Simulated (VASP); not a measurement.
# SbS4 (P-43m) in VASP: a series of runs

The runs below take SbS4 through single point, relaxation of cell and atoms, with PBE+D3(BJ).

Program: VASP 6.6.1. These are calculated values, not measurements. Logs are shortened: lines on timing, memory, paths and dates and some standing lists are left out, and cuts for length are marked.

## Step 1: The cell of the first run

It takes space group P-43m (No. 215, cubic). Conventional cell: a = 4.754 Å, b = 4.754 Å, c = 4.754 Å, α = 90.00°, β = 90.00°, γ = 90.00°. Within 3.2 Å of Sb (site symmetry -43m) lie 4 S at 2.41 Å. Within 3.2 Å of S (site symmetry 3m) lie 1 Sb at 2.41 Å and 3 S at 2.78 Å.

## Step 2: Single point, PBE+D3(BJ) (atoms taken out, then relaxed in part)

Input file INCAR:

```
SYSTEM = SbS4
ALGO = Normal
EDIFF = 1E-7
ENCUT = 520
GGA = PE
ISIF = 2
ISMEAR = 0
IVDW = 12
LASPH = .TRUE.
LCHARG = .TRUE.
LELF = .TRUE.
LREAL = .FALSE.
LVHAR = .TRUE.
LWAVE = .FALSE.
NBANDS = 22
NELM = 100
PREC = Accurate
SIGMA = 0.1
```

Input file KPOINTS:

```
k-points
0
G
  4 4 4
  0 0 0
```

Input file POSCAR:

```
SbS4
1.0
    4.7542716765      0.0000000000      0.0000000000
    0.0000000000      4.7542716765      0.0000000000
    0.0000000000      0.0000000000      4.7542716765
Sb S
1 4
Direct
    0.0000000000      0.0000000000      0.0000000000
    0.2930009612      0.2930009612      0.2930009612
    0.2930009612      0.7069990388      0.7069990388
    0.7069990388      0.2930009612      0.7069990388
    0.7069990388      0.7069990388      0.2930009612
```

Potentials or basis: VASP PAW PBE potentials, release 64 (Sb, S).

Started as:

```console
$ cat potpaw_PBE.64/Sb/POTCAR potpaw_PBE.64/S/POTCAR > POTCAR
$ mpirun -np 1 vasp_std > vasp.out
```

OUTCAR:

```text
SYSTEM = SbS4
   EDIFF = 1E-7
   ENCUT = 520
   GGA = PE
   ISIF = 2
   ISMEAR = 0
   IVDW = 12
   LASPH = .TRUE.
   LREAL = .FALSE.
   NELM = 100
   PREC = Accurate
 IVDW          = 12

 ion  position               nearest neighbor table
   1  0.000  0.000  0.000-   2 2.41   3 2.41   4 2.41   5 2.41
   2  0.293  0.293  0.293-   1 2.41   3 2.78   4 2.78   5 2.78
   3  0.293  0.707  0.707-   1 2.41   2 2.78   4 2.78   5 2.78
   4  0.707  0.293  0.707-   1 2.41   2 2.78   3 2.78   5 2.78
   5  0.707  0.707  0.293-   1 2.41   2 2.78   3 2.78   4 2.78

  LATTYP: Found a simple cubic cell.
 ALAT       =     4.7542716765

  Lattice vectors:

 A1 = (   4.7542716765,   0.0000000000,   0.0000000000)
 A2 = (   0.0000000000,   4.7542716765,   0.0000000000)
 A3 = (   0.0000000000,   0.0000000000,   4.7542716765)

Analysis of symmetry for initial positions (statically):
=====================================================================
 Subroutine PRICEL returns:
 Original cell was already a primitive cell.

 Routine SETGRP: Setting up the symmetry group for a
 simple cubic supercell.

 Subroutine GETGRP returns: Found 24 space group operations
 (whereof 24 operations were pure point group operations)
 out of a pool of 48 trial point group operations.

The static configuration has the point symmetry T_d .

Analysis of symmetry for dynamics (positions and initial velocities):
=====================================================================
 Subroutine PRICEL returns:
 Original cell was already a primitive cell.

 Routine SETGRP: Setting up the symmetry group for a
 simple cubic supercell.

 Subroutine GETGRP returns: Found 24 space group operations
 (whereof 24 operations were pure point group operations)
 out of a pool of 48 trial point group operations.

The dynamic configuration has the point symmetry T_d .

 Subroutine INISYM returns: Found 24 space group operations
 (whereof 24 operations are pure point group operations),
 and found     1 'primitive' translations

----------------------------------------------------------------------------------------

                                     Primitive cell

  volume of cell :     107.4613

  direct lattice vectors                    reciprocal lattice vectors
     4.754271677  0.000000000  0.000000000     0.210337160  0.000000000  0.000000000
     0.000000000  4.754271677  0.000000000     0.000000000  0.210337160  0.000000000
     0.000000000  0.000000000  4.754271677     0.000000000  0.000000000  0.210337160

  length of vectors
[... 77 lines left out ...]
   IBRION =     -1    ionic relax: 0-MD 1-quasi-New 2-CG
   NFREE  =      0    steps in history (QN), initial steepest desc. (CG)
   ISIF   =      2    stress and relaxation
   ISYM   =      2    0-nonsym 1-usesym 2-fastsym
   POTIM  = 0.5000    time-step for ionic-motion
   TEBEG  =    0.0;   TEEND  =   0.0 temperature during run
   PSTRESS=    0.0 pullay stress
   NELECT =      29.0000    total number of electrons
   NUPDOWN=      -1.0000    fix difference up-down
   EMIN   =  10.00;   EMAX   =-10.00  energy-range for DOS
   EFERMI =   0.00;   METHOD = LEGACY
   ISMEAR =     0;   SIGMA  =   0.10  broadening in eV -4-tet -1-fermi 0-gaus
   EFERMI_NEDOS =   21; number of points for ismear=-14 and -15
   IALGO  =     38    algorithm
   IMIX   =      4    mixing-type and parameters
     AMIX     =   0.40;   BMIX     =  1.00
     AMIX_MAG =   1.60;   BMIX_MAG =  1.00
  volume/ion in A,a.u.               =      21.49       145.04
  Fermi-wavevector in a.u.,A,eV,Ry     =   1.057930  1.999197 15.227850  1.119215
  Thomas-Fermi vector in A             =   2.193221
   LORBIT       =      0    0 simple, 1 ext, 2 COOP (PROOUT), +10 PAW based schemes
   GGA     = PE    functional components
   LHFCALC =     F    Hartree Fock is set to
   AEXX    =    0.0000 exact exchange contribution
   IVDW    =    12    specifies the selected vdW correction
   LEPSILON=     F    determine dielectric tensor
   LRPA    =     F    only Hartree local field effects (RPA)
 non-spin polarized calculation
 Gauss-broadening in eV      SIGMA  =   0.10
  energy-cutoff  :      520.00
  volume of cell :      107.46
 maximum number of plane-waves:      2945
 NGX is ok and might be reduce to    36
   NGX = 17   NGY = 17   NGZ = 17

 number of electron      29.0000013 magnetization

 Free energy of the ion-electron system (eV)
  ---------------------------------------------------
  ext. energy  EPLUGINS =         0.00000000
  ---------------------------------------------------
  free energy    TOTEN  =       -17.27076043 eV

  energy without entropy =      -17.25149125  energy(sigma->0) =      -17.26112584

 E-fermi :   5.0279     XC(G=0):  -9.8263

 val. band max:        5.0099150805   @ k =   0.2500   0.2500   0.2500
 cond. band min:       5.1939751147   @ k =   0.5000   0.5000   0.2500
 fundamental gap:      0.1840600342
 Fermi energy:         5.0278563740

 k-point     1 :       0.0000    0.0000    0.0000
  band No.  band energies     occupation
      1      -9.7311      2.00000
      2      -6.5189      2.00000
      3      -6.5189      2.00000
      4      -6.5189      2.00000
      5      -4.3123      2.00000
      6       1.1531      2.00000
[... 239 lines left out ...]
     21      12.8226      0.00000
     22      12.8226      0.00000

------------------------ aborting loop because EDIFF is reached ----------------------------------------

 Edisp (eV)   -1.74769

 E8    (eV) :    -0.6863

  FORCE on cell =-STRESS in cart. coord.  units (eV):
  Direction    XX          YY          ZZ          XY          YZ          ZX
  --------------------------------------------------------------------------------------
  -------------------------------------------------------------------------------------
  Total      -0.11153    -0.11153    -0.11153     0.00000     0.00000     0.00000
  in kB      -1.66291    -1.66291    -1.66291     0.00000     0.00000     0.00000
  external pressure =       -1.66 kB  Pullay stress =        0.00 kB

 VOLUME and BASIS-vectors are now :
 -----------------------------------------------------------------------------
  energy-cutoff  :      520.00
  volume of cell :      107.46
      direct lattice vectors                 reciprocal lattice vectors
     4.754271677  0.000000000  0.000000000     0.210337160  0.000000000  0.000000000
     0.000000000  4.754271677  0.000000000     0.000000000  0.210337160  0.000000000
     0.000000000  0.000000000  4.754271677     0.000000000  0.000000000  0.210337160

 POSITION                                       TOTAL-FORCE (eV/Angst)
 -----------------------------------------------------------------------------------
      0.00000      0.00000      0.00000         0.000000      0.000000      0.000000
      1.39301      1.39301      1.39301         0.021535      0.021535      0.021535
      1.39301      3.36127      3.36127         0.021535     -0.021535     -0.021535
      3.36127      1.39301      3.36127        -0.021535      0.021535     -0.021535
      3.36127      3.36127      1.39301        -0.021535     -0.021535      0.021535
 -----------------------------------------------------------------------------------
    total drift:                                0.000000      0.000000      0.000000

  FREE ENERGIE OF THE ION-ELECTRON SYSTEM (eV)
  ---------------------------------------------------
  free  energy   TOTEN  =       -19.0184512639 eV

  energy  without entropy=      -18.9991820848  energy(sigma->0) =      -19.00881667
```

Wall time 20 s (1 thread of Intel Xeon Platinum 8259CL at 2.50GHz (Skylake/Cascade Lake), shared host); peak memory 0.21 GiB.

What came out:

| Item | Value |
| --- | --- |
| Free energy | -19.0185 eV |
| Pressure | -0.2 GPa |
| Largest force | 0.037 eV/Å |
| Band gap on the k mesh | zero (an odd number of electrons rules out a gap without spin polarisation) |
| Dispersion energy per atom | -0.350 eV |

Forces on the atoms (eV/Å):
```
Sb   0.000  0.000  0.000
S    0.022  0.022  0.022
S    0.022 -0.022 -0.022
S   -0.022  0.022 -0.022
S   -0.022 -0.022  0.022
```

Caveat: the cell differs from its parent crystal (atoms taken out, then relaxed in part); spin-orbit coupling is left out, which moves the levels of the heavy elements; an odd number of electrons without spin polarisation forces a metal; a magnetic or distorted state may lie lower.

## Step 3: Single point, PBE+D3(BJ) (atoms taken out, then relaxed in part)

Input file INCAR:

```
SYSTEM = SbS4
ALGO = Normal ; EDIFF = 1E-6
ENCUT = 520 ; GGA = PE
ISIF = 2 ; ISMEAR = 0
IVDW = 12 ; LASPH = .TRUE.
LCHARG = .FALSE. ; LREAL = .FALSE.
LWAVE = .FALSE. ; NBANDS = 22
NELM = 100 ; PREC = Accurate
SIGMA = 0.1
```

Input file KPOINTS:

```
k-points
0
G
  6 6 6
  0 0 0
```

Input file POSCAR:

```
SbS4
1.0
    4.7541298719      0.0000000000      0.0000000000
    0.0000000000      4.7541298719      0.0000000000
    0.0000000000      0.0000000000      4.7541298719
Sb S
1 4
Direct
    0.0000000000      0.0000000000      0.0000000000
    0.2911496781      0.2911496781      0.2911496781
    0.2911496781      0.7088503219      0.7088503219
    0.7088503219      0.2911496781      0.7088503219
    0.7088503219      0.7088503219      0.2911496781
```

Potentials or basis: VASP PAW PBE potentials, release 64 (Sb, S).

Started as:

```console
$ cat potpaw_PBE.64/Sb/POTCAR potpaw_PBE.64/S/POTCAR > POTCAR
$ mpirun -np 1 vasp_std > vasp.out
```

Wall time 31 s (1 thread of Intel Xeon Platinum 8259CL at 2.50GHz (Skylake/Cascade Lake), shared host); peak memory 0.23 GiB.

The run converged. Its results:

```yaml
Free_energy: -19.0107 eV
Pressure: 0.0 GPa
Largest_force: 0.005 eV/Å
Band_gap_on_the_k_mesh: zero (an odd number of electrons rules out a gap without spin polarisation)
Dispersion_energy_per_atom: -0.350 eV
```

Forces on the atoms (eV/Å):
```
Sb   0.000  0.000  0.000
S   -0.003 -0.003 -0.003
S   -0.003  0.003  0.003
S    0.003 -0.003  0.003
S    0.003  0.003 -0.003
```

Levels at points of the mesh, in eV from the Fermi level:
```csv
k point,band 11,band 12,band 13,band 14,band 15,band 16,band 17,band 18
"(0.00, 0.00, 0.00)",-0.70,-0.58,-0.58,-0.58,0.43,0.43,0.43,2.85
"(0.50, 0.00, 0.00)",-2.01,-2.00,-0.70,-0.70,-0.25,-0.25,2.55,3.16
"(0.50, 0.50, 0.00)",-2.61,-2.43,-0.35,-0.07,-0.07,0.82,2.89,3.17
"(0.50, 0.50, 0.50)",-0.73,-0.28,-0.14,-0.14,0.65,0.65,0.65,4.09
```

Caveat: the cell differs from its parent crystal (atoms taken out, then relaxed in part); spin-orbit coupling is left out, which moves the levels of the heavy elements; an odd number of electrons without spin polarisation forces a metal; a magnetic or distorted state may lie lower.

## Step 4: Relaxation of cell and atoms, PBE+D3(BJ) (atoms taken out)

Input file INCAR:

```
  PREC = Accurate
  ENCUT = 600
  EDIFF = 1E-6
  ISMEAR = 0
  SIGMA = 0.1
  LREAL = False
  LASPH = True
  NELM = 100
  ALGO = Normal
  ISIF = 3
  LWAVE = False
  LCHARG = False
  GGA = PE
  IVDW = 12
  IBRION = 2
  NSW = 90
  EDIFFG = -0.0325
```

Input file KPOINTS:

```
Automatic mesh
0
Gamma
  4 4 4
```

Input file POSCAR:

```
SbS4
1.0
    5.9437850379      0.0000000000      0.0000000000
    0.0000000000      5.9437850379      0.0000000000
    0.0000000000      0.0000000000      5.9437850379
Sb S
1 4
Direct
    0.0000000000      0.0000000000      0.0000000000
    0.2279146151      0.2279146151      0.2279146151
    0.2279146151      0.7720853849      0.7720853849
    0.7720853849      0.2279146151      0.7720853849
    0.7720853849      0.7720853849      0.2279146151
```

Started as:

```console
$ cat potpaw_PBE.64/Sb/POTCAR potpaw_PBE.64/S/POTCAR > POTCAR
$ mpirun -np 1 vasp_std > vasp.out
```

It took 19 min on 1 thread of Intel Xeon Platinum 8259CL at 2.50GHz (Skylake/Cascade Lake), shared host; peak memory 0.38 GiB.

It converged, with:

```yaml
Free_energy: -19.0220 eV
Relaxed_volume: 21.46 Å³/atom
Relaxed_cell: a = 4.752 Å, b = 4.752 Å, c = 4.752 Å, α = 90.00°, β = 90.00°, γ = 90.00°
Space_group_after_relaxing_to_0.1_Å: P-43m (No. 215)
Pressure_after_relaxing: -0.1 GPa
Largest_force_after_relaxing: 0.010 eV/Å
Band_gap_on_the_k_mesh: zero (an odd number of electrons rules out a gap without spin polarisation)
Dispersion_energy_per_atom: -0.350 eV
```

Forces on the atoms (eV/Å):
```
Sb   0.000  0.000  0.000
S    0.006  0.006  0.006
S    0.006 -0.006 -0.006
S   -0.006  0.006 -0.006
S   -0.006 -0.006  0.006
```

Final structure:
```cif
data_structure
_symmetry_space_group_name_H-M 'P 1'
_symmetry_Int_Tables_number 1
_cell_length_a 4.7517
_cell_length_b 4.7517
_cell_length_c 4.7517
_cell_angle_alpha 90.000
_cell_angle_beta 90.000
_cell_angle_gamma 90.000
_cell_volume 107.29
loop_
_atom_site_label
_atom_site_type_symbol
_atom_site_fract_x
_atom_site_fract_y
_atom_site_fract_z
_atom_site_occupancy
Sb1 Sb 0.00000 0.00000 0.00000 1
S1 S 0.29348 0.29348 0.29348 1
S2 S 0.29348 0.70652 0.70652 1
S3 S 0.70652 0.29348 0.70652 1
S4 S 0.70652 0.70652 0.29348 1
```

Levels at points of the mesh, in eV from the Fermi level:
| k point | band 12 | band 13 | band 14 | band 15 | band 16 | band 17 |
| --- | --- | --- | --- | --- | --- | --- |
| (0.00, 0.00, 0.00) | -0.56 | -0.56 | -0.56 | 0.36 | 0.36 | 0.36 |
| (0.50, 0.00, 0.00) | -1.96 | -0.70 | -0.70 | -0.24 | -0.24 | 2.45 |
| (0.50, 0.50, 0.00) | -2.49 | -0.44 | -0.05 | -0.05 | 0.85 | 2.80 |
| (0.50, 0.50, 0.50) | -0.48 | -0.23 | -0.23 | 0.66 | 0.66 | 0.66 |

Caveat: the cell differs from its parent crystal (atoms taken out); the volume moved by over 15 % at a fixed basis, so the end points are rough; spin-orbit coupling is left out, which moves the levels of the heavy elements; an odd number of electrons without spin polarisation forces a metal; a magnetic or distorted state may lie lower.

## Step 5: Relaxation of cell and atoms, PBE+D3(BJ) (atoms taken out)

Input file INCAR:

```
PREC     = Accurate       # precision mode
ENCUT    = 600            # plane-wave cutoff, eV
EDIFF    = 1E-6           # SCF threshold, eV
ISMEAR   = 0              # smearing method
SIGMA    = 0.1            # smearing width, eV
LREAL    = F              # projectors in reciprocal space
LASPH    = T              # aspherical terms in the spheres
NELM     = 80             # most SCF steps
ALGO     = Normal         # electronic algorithm
ISIF     = 3              # what is computed and relaxed
LWAVE    = F              # write WAVECAR
LCHARG   = F              # write CHGCAR
GGA      = PE             # functional
IVDW     = 12             # dispersion correction
IBRION   = 2              # ionic algorithm
NSW      = 90             # ionic steps
EDIFFG   = -0.025         # ionic threshold
```

Input file KPOINTS:

```
regular mesh
0
Gamma
  6 6 6
```

Input file POSCAR:

```
SbS4
1.0
    4.7542716765      0.0000000000      0.0000000000
    0.0000000000      4.7542716765      0.0000000000
    0.0000000000      0.0000000000      4.7542716765
Sb S
1 4
Direct
    0.0000000000      0.0000000000      0.0000000000
    0.2930009612      0.2930009612      0.2930009612
    0.2930009612      0.7069990388      0.7069990388
    0.7069990388      0.2930009612      0.7069990388
    0.7069990388      0.7069990388      0.2930009612
```

Started as:

```console
$ cat potpaw_PBE.64/Sb/POTCAR potpaw_PBE.64/S/POTCAR > POTCAR
$ mpirun -np 1 vasp_std > vasp.out
```

Wall time 1.9 min (1 thread of Intel Xeon Platinum 8259CL at 2.50GHz (Skylake/Cascade Lake), shared host); peak memory 0.28 GiB.

Results (log left out):

* Free energy: -19.0109 eV
* Relaxed volume: 21.48 Å³/atom
* Relaxed cell: a = 4.754 Å, b = 4.754 Å, c = 4.754 Å, α = 90.00°, β = 90.00°, γ = 90.00°
* Space group after relaxing (to 0.1 Å): P-43m (No. 215)
* Energy gained by relaxing: 0.9 meV/atom
* Ionic steps: 5
* Pressure after relaxing: 0.0 GPa
* Band gap on the k mesh: zero (an odd number of electrons rules out a gap without spin polarisation)
* Dispersion energy per atom: -0.350 eV

Step by step:
```
step  energy change (eV)  largest force (eV/Å)  pressure (GPa)  volume (Å³)
   1              0.0000                0.1348           -0.40       107.46
   2             -0.0027                0.0478            0.29       106.63
   3             -0.0027                0.0512            0.26       106.66
   4             -0.0038                0.0281            0.16       106.99
   5             -0.0044                0.0009            0.03       107.42
```

Final structure:
```cif
data_structure
_symmetry_space_group_name_H-M 'P 1'
_symmetry_Int_Tables_number 1
_cell_length_a 4.7537
_cell_length_b 4.7537
_cell_length_c 4.7537
_cell_angle_alpha 90.000
_cell_angle_beta 90.000
_cell_angle_gamma 90.000
_cell_volume 107.42
loop_
_atom_site_label
_atom_site_type_symbol
_atom_site_fract_x
_atom_site_fract_y
_atom_site_fract_z
_atom_site_occupancy
Sb1 Sb 0.00000 0.00000 0.00000 1
S1 S 0.29109 0.29109 0.29109 1
S2 S 0.29109 0.70891 0.70891 1
S3 S 0.70891 0.29109 0.70891 1
S4 S 0.70891 0.70891 0.29109 1
```

Levels at points of the mesh, in eV from the Fermi level:
| k point | band 11 | band 12 | band 13 | band 14 | band 15 | band 16 | band 17 | band 18 |
| --- | --- | --- | --- | --- | --- | --- | --- | --- |
| (0.00, 0.00, 0.00) | -0.69 | -0.58 | -0.58 | -0.58 | 0.43 | 0.43 | 0.43 | 2.85 |
| (0.50, 0.00, 0.00) | -2.01 | -2.00 | -0.70 | -0.70 | -0.25 | -0.25 | 2.56 | 3.16 |
| (0.50, 0.50, 0.00) | -2.61 | -2.42 | -0.35 | -0.07 | -0.07 | 0.82 | 2.89 | 3.18 |
| (0.50, 0.50, 0.50) | -0.73 | -0.27 | -0.14 | -0.14 | 0.65 | 0.65 | 0.65 | 4.09 |

Caveat: the cell differs from its parent crystal (atoms taken out); spin-orbit coupling is left out, which moves the levels of the heavy elements; an odd number of electrons without spin polarisation forces a metal; a magnetic or distorted state may lie lower.

## Step 6: Summary

| task | cell | k mesh | cutoff (eV) | gap on the mesh (eV) | pressure (GPa) | relaxed volume (Å³/atom) | largest force (eV/Å) |
| --- | --- | --- | --- | --- | --- | --- | --- |
| single point | a = 4.754 Å, 5 atoms, atomic positions A | 4 × 4 × 4 | 520 | none | -0.2 | - | 0.04 |
| single point | a = 4.754 Å, 5 atoms, atomic positions B | 6 × 6 × 6 | 520 | none | 0.0 | - | 0.01 |
| relaxation of cell and atoms | relaxed from a = 5.944 Å, 5 atoms, atomic positions C | 4 × 4 × 4 | 600 | none | -0.1 | 21.46 | 0.01 |
| relaxation of cell and atoms | relaxed from a = 4.754 Å, 5 atoms, atomic positions A | 6 × 6 × 6 | 600 | none | 0.0 | 21.48 | - |

Alike in all rows: level PBE+D3(BJ); potentials or basis VASP PAW PBE potentials, release 64 (Sb, S); no spin polarisation; smearing gaussian 0.1 eV.

Caveats: spin-orbit coupling is left out, which moves the levels of the heavy elements; an odd number of electrons without spin polarisation forces a metal; a magnetic or distorted state may lie lower; the volume moved by over 15 % at a fixed basis, so the end points are rough (at least some runs).

Absolute energies hang on the potentials; compare differences alone.

The gap in the log of VASP goes by the Fermi energy; the results here count the filled bands.